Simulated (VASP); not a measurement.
# V (Im-3m) in VASP: further runs, part 2 of 2

VASP 6.6.1. The steps go on from the part before.

## (3) Single point, LDA

INCAR reads:

```
PREC = Accurate
ENCUT = 500
EDIFF = 1E-6
ISMEAR = 0
SIGMA = 0.1
LREAL = F
LASPH = T
NELM = 120
ALGO = Normal
ISIF = 2
LWAVE = F
LCHARG = F
NBANDS = 12
GGA_COMPAT = F
```

KPOINTS reads:

```
Automatic mesh
0
Gamma
  8 8 8
```

POSCAR reads:

```
V
1.0
   -1.4911995900      1.4911995900      1.4911995900
    1.4911995900     -1.4911995900      1.4911995900
    1.4911995900      1.4911995900     -1.4911995900
V
1
Direct
    0.0000000000      0.0000000000      0.0000000000
```

Potentials or basis: VASP PAW LDA potentials, release 64 (V_sv).

On the command line:

```bash
> cat potpaw_LDA.64/V_sv/POTCAR > POTCAR
> mpirun -np 1 vasp_std > vasp.out
```

OUTCAR:

```text
PREC = Accurate
   ENCUT = 500
   EDIFF = 1E-6
   ISMEAR = 0
   LREAL = F
   LASPH = T
   NELM = 120
   ISIF = 2

 ion  position               nearest neighbor table
   1  0.000  0.000  0.000-

  LATTYP: Found a body centered cubic cell.
 ALAT       =     2.9823991800

  Lattice vectors:

 A1 = (  -1.4911995900,   1.4911995900,   1.4911995900)
 A2 = (   1.4911995900,  -1.4911995900,   1.4911995900)
 A3 = (   1.4911995900,   1.4911995900,  -1.4911995900)

[... 537 lines left out ...]
     12      25.3200      0.00000

 [... further k-points ...]

------------------------ aborting loop because EDIFF is reached ----------------------------------------

  FORCE on cell =-STRESS in cart. coord.  units (eV):
  Direction    XX          YY          ZZ          XY          YZ          ZX
  --------------------------------------------------------------------------------------
  -------------------------------------------------------------------------------------
  Total       -0.9687255     -0.9687255     -0.9687255     -0.0000000     -0.0000000      0.0000000
  in kB     -117.0156679   -117.0156679   -117.0156679     -0.0000000     -0.0000000      0.0000000
  external PRESSURE =    -117.0156679 kB  Pullay stress =       0.0000000 kB

 VOLUME and BASIS-vectors are now :
 -----------------------------------------------------------------------------
  energy-cutoff  :      500.00
  volume of cell :       13.26
      direct lattice vectors                 reciprocal lattice vectors
    -1.491199590  1.491199590  1.491199590     0.000000000  0.335300521  0.335300521
     1.491199590 -1.491199590  1.491199590     0.335300521  0.000000000  0.335300521
     1.491199590  1.491199590 -1.491199590     0.335300521  0.335300521  0.000000000

 POSITION                                       TOTAL-FORCE (eV/Angst)
 -----------------------------------------------------------------------------------
      0.00000      0.00000      0.00000        -0.000000      0.000000      0.000000
 -----------------------------------------------------------------------------------
    total drift:                                0.000000     -0.000000      0.000000

  FREE ENERGIE OF THE ION-ELECTRON SYSTEM (eV)
  ---------------------------------------------------
  free  energy   TOTEN  =        -9.9482973512 eV

  energy  without entropy=       -9.9401150504  energy(sigma->0) =       -9.94420620
```

Run time: 4.2 s. Hardware: 1 thread of Intel Xeon 8481C, shared host; peak memory 0.12 GiB.

What came out:

```yaml
Free_energy: -9.9483 eV
Pressure: -11.7 GPa
Band_gap_on_the_k_mesh: zero (an odd number of electrons rules out a gap without spin polarisation)
```

Caveat: the k points lie up to 0.37 Å⁻¹ apart, too coarse for converged energies and pressures of a metal.

## (4) Single point, LDA

This run uses another cell than the first one, of 12.53 Å³/atom.

INCAR reads:

```
SYSTEM = V
ALGO     = Normal         ! electronic algorithm
EDIFF    = 1E-6           ! SCF threshold, eV
ENCUT    = 500            ! plane-wave cutoff, eV
GGA      = CA             ! functional
GGA_COMPAT= .FALSE.      
ISIF     = 2              ! what is computed and relaxed
ISMEAR   = 0              ! smearing method
LASPH    = .TRUE.         ! aspherical terms in the spheres
LCHARG   = .FALSE.        ! write CHGCAR
LREAL    = .FALSE.        ! projectors in reciprocal space
LWAVE    = .FALSE.        ! write WAVECAR
NBANDS   = 12             ! bands
NELM     = 120            ! most SCF steps
PREC     = Accurate       ! precision mode
SIGMA    = 0.1            ! smearing width, eV
```

KPOINTS reads:

```
k-points
0
G
  20 20 20
  0 0 0
```

POSCAR reads:

```
V
1.0
   -1.4631974097      1.4631974097      1.4631974097
    1.4631974097     -1.4631974097      1.4631974097
    1.4631974097      1.4631974097     -1.4631974097
V
1
Direct
    0.0000000000      0.0000000000      0.0000000000
```

On the command line:

```bash
> cat potpaw_LDA.64/V_sv/POTCAR > POTCAR
> mpirun -np 1 vasp_std > vasp.out
```

It took 21 s on 1 thread of Intel Xeon 8481C, shared host; peak memory 0.14 GiB.

Results (log left out):

| Property | Result |
| --- | --- |
| Free energy | -9.9531 eV |
| Pressure | 0.4 GPa |
| Band gap on the k mesh | zero (an odd number of electrons rules out a gap without spin polarisation) |

Levels at points of the mesh, in eV from the Fermi level:
| k point | band 3 | band 4 | band 5 | band 6 | band 7 | band 8 | band 9 | band 10 |
| --- | --- | --- | --- | --- | --- | --- | --- | --- |
| (0.00, 0.00, 0.00) | -36.46 | -36.46 | -6.65 | 0.40 | 0.40 | 0.40 | 2.58 | 2.58 |
| (0.50, 0.00, 0.00) | -36.81 | -36.47 | -3.43 | -1.30 | 2.03 | 2.61 | 2.99 | 4.53 |
| (0.50, 0.50, 0.50) | -37.24 | -37.24 | -3.36 | -3.36 | 4.09 | 4.09 | 4.09 | 10.92 |

## (5) Relaxation of cell and atoms, LDA

This run uses another cell than the first one, of 12.61 Å³/atom.

INCAR reads:

```
SYSTEM = V
PREC     = Accurate       ! precision mode
ENCUT    = 500            ! plane-wave cutoff, eV
EDIFF    = 1E-7           ! SCF threshold, eV
ISMEAR   = 0              ! smearing method
SIGMA    = 0.1            ! smearing width, eV
LREAL    = .False.        ! projectors in reciprocal space
LASPH    = .True.         ! aspherical terms in the spheres
NELM     = 120            ! most SCF steps
ALGO     = Normal         ! electronic algorithm
ISIF     = 3              ! what is computed and relaxed
LWAVE    = .False.        ! write WAVECAR
LCHARG   = .False.        ! write CHGCAR
GGA      = CA             ! functional
IBRION   = 2              ! ionic algorithm
NSW      = 100            ! ionic steps
EDIFFG   = -0.005         ! ionic threshold
GGA_COMPAT= .False.      
NELMIN   = 4
```

KPOINTS reads:

```
regular mesh
0
Gamma
  20 20 20
  0 0 0
```

POSCAR reads:

```
V
1.0
   -1.4661354805      1.4661354805      1.4661354805
    1.4661354805     -1.4661354805      1.4661354805
    1.4661354805      1.4661354805     -1.4661354805
V
1
Direct
    0.0000000000      0.0000000000      0.0000000000
```

On the command line:

```bash
> cat potpaw_LDA.64/V_sv/POTCAR > POTCAR
> mpirun -np 1 vasp_std > vasp.out
```

Wall time 25 s (1 thread of Intel Xeon 8481C, shared host); peak memory 0.15 GiB.

Results (log left out):

| Quantity | Value |
| --- | --- |
| Free energy | -9.9533 eV |
| Relaxed volume | 12.56 Å³/atom |
| Relaxed cell | a = 2.536 Å, b = 2.536 Å, c = 2.536 Å, α = 109.47°, β = 109.47°, γ = 109.47° |
| Space group after relaxing (to 0.1 Å) | Im-3m (No. 229) |
| Energy gained by relaxing | 0.1 meV/atom |
| Ionic steps | 3 |
| Pressure after relaxing | 0.0 GPa |
| Band gap on the k mesh | zero (an odd number of electrons rules out a gap without spin polarisation) |

Step by step:
| step | energy change (eV) | largest force (eV/Å) | pressure (GPa) | volume (Å³) |
| --- | --- | --- | --- | --- |
| 1 | 0.0000 | 0.0000 | -0.86 | 12.61 |
| 2 | 0.0002 | 0.0000 | 1.27 | 12.48 |
| 3 | -0.0001 | 0.0000 | -0.01 | 12.56 |

Final structure:
```
V
1.0
    -1.46422    1.46422    1.46422
     1.46422   -1.46422    1.46422
     1.46422    1.46422   -1.46422
V
1
Direct
  0.00000 0.00000 0.00000
```

Levels at points of the mesh, in eV from the Fermi level:
```tsv
k point	band 4	band 5	band 6	band 7	band 8	band 9
(0.00, 0.00, 0.00)	-36.46	-6.65	0.40	0.40	0.40	2.58
(0.50, 0.00, 0.00)	-36.47	-3.42	-1.30	2.02	2.60	2.98
(0.50, 0.50, 0.50)	-37.24	-3.35	-3.35	4.08	4.08	4.08
```

## (6) Summary

```csv
task,cell,k mesh,gap on the mesh (eV),pressure (GPa),relaxed volume (Å³/atom)
relaxation of cell and atoms,"relaxed from a = 2.583 Å, angles 109.5°, 1 atom",10 × 10 × 10,none,-0.2,12.64
single point,"a = 2.583 Å, angles 109.5°, 1 atom",8 × 8 × 8,none,-11.7,-
single point,"a = 2.534 Å, angles 109.5°, 1 atom",20 × 20 × 20,none,0.4,-
relaxation of cell and atoms,"relaxed from a = 2.539 Å, angles 109.5°, 1 atom",20 × 20 × 20,none,0.0,12.56
```

Alike in all rows: level LDA; potentials or basis VASP PAW LDA potentials, release 64 (V_sv); no spin polarisation; cutoff (eV) 500; smearing gaussian 0.1 eV.

Caveats: some runs use coarse meshes.

Absolute energies hang on the potentials; compare differences alone.
